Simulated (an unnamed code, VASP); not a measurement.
Ti: VASP beside the unnamed code

Contents of INCAR:

```
SYSTEM = Ti
PREC = Accurate ; ENCUT = 520
EDIFF = 1E-7 ; ISMEAR = -1
SIGMA = 0.03 ; LREAL = .FALSE.
LASPH = .TRUE. ; NELM = 80
ALGO = Normal ; ISIF = 2
LWAVE = .FALSE. ; LCHARG = .TRUE.
GGA = PE ; LELF = .TRUE.
LVHAR = .TRUE. ; NBANDS = 19
```

Contents of KPOINTS:

```
Automatic mesh
0
G
  7 7 4
  0 0 0
```

File POSCAR:

```
Ti
1.0
    2.9500000000      0.0000000000      0.0000000000
   -1.4750000000      2.5547749412      0.0000000000
    0.0000000000      0.0000000000      4.6800000000
Ti
2
Direct
    0.6666666667      0.3333333333      0.7500000000
    0.3333333333      0.6666666667      0.2500000000
```

Contents of input.yaml:

```yaml
crystal:
  lattice:
    - [2.95, 0.0, 0.0]
    - [-1.475, 2.5547749412, 0.0]
    - [0.0, 0.0, 4.68]
  atoms:
    - { symbol: Ti, position: [0.6666666667, 0.3333333333, 0.75] }
    - { symbol: Ti, position: [0.3333333333, 0.6666666667, 0.25] }
kpoints:
  mp_grid: { grid: [7, 7, 4] }
scf:
  occupations: { method: fermi_dirac, width: 0.03 }
hamiltonian:
  xc: pbe
  pseudopotentials: { kind: all_electron, lapw: { basis_error: 0.002 } }
output:
  forces: true
  stress: true
  eigenvalues: true
```

Alike in both runs: task single point; functional PBE; k mesh 7 × 7 × 4; occupations fermi-dirac, width 0.03 eV; no spin polarisation.

|  | VASP | unnamed code |
| --- | --- | --- |
| version | VASP 6.6.1 | unnamed code |
| potentials or method | VASP PAW PBE potentials, release 64 (Ti_sv), cutoff 520 eV | all-electron LAPW, scalar-relativistic |

|  | VASP | unnamed code | unnamed code less VASP |
| --- | --- | --- | --- |
| gap on the k mesh at the Fermi level (eV) | none | none | - |
| pressure (GPa) | -1.7 | -1.4 | +0.24 |
| traceless stress, the component that is largest in VASP (GPa) | 0.77 | 0.78 | +0.012 |

A gap of «none» marks a metal or a gap that the smearing closes. The unnamed code ran all-electron here, and VASP with PAW potentials.

Noted on the unnamed code's run: the k mesh is thin for a metal, which can move the energy by tens of meV per atom.

Time and hardware:

|  | VASP | unnamed code |
| --- | --- | --- |
| wall time | not given | 3 s |
| run on | 1 core | 1 thread |
| processor | Intel Xeon Platinum 8259CL (Skylake/Cascade Lake) | Arm Neoverse V1 |
| launch command | `mpirun -np 1 vasp_std > vasp.out` | `dft run input.yaml --threads 1 --pin off --max-ram 3072MiB --backend cpu --events-out ev --progress --plain --runs-dir out` |

Each run was timed once on a host shared with other jobs, which can slow it. A run may also have computed things that aren't shown. The unnamed code was a development build.
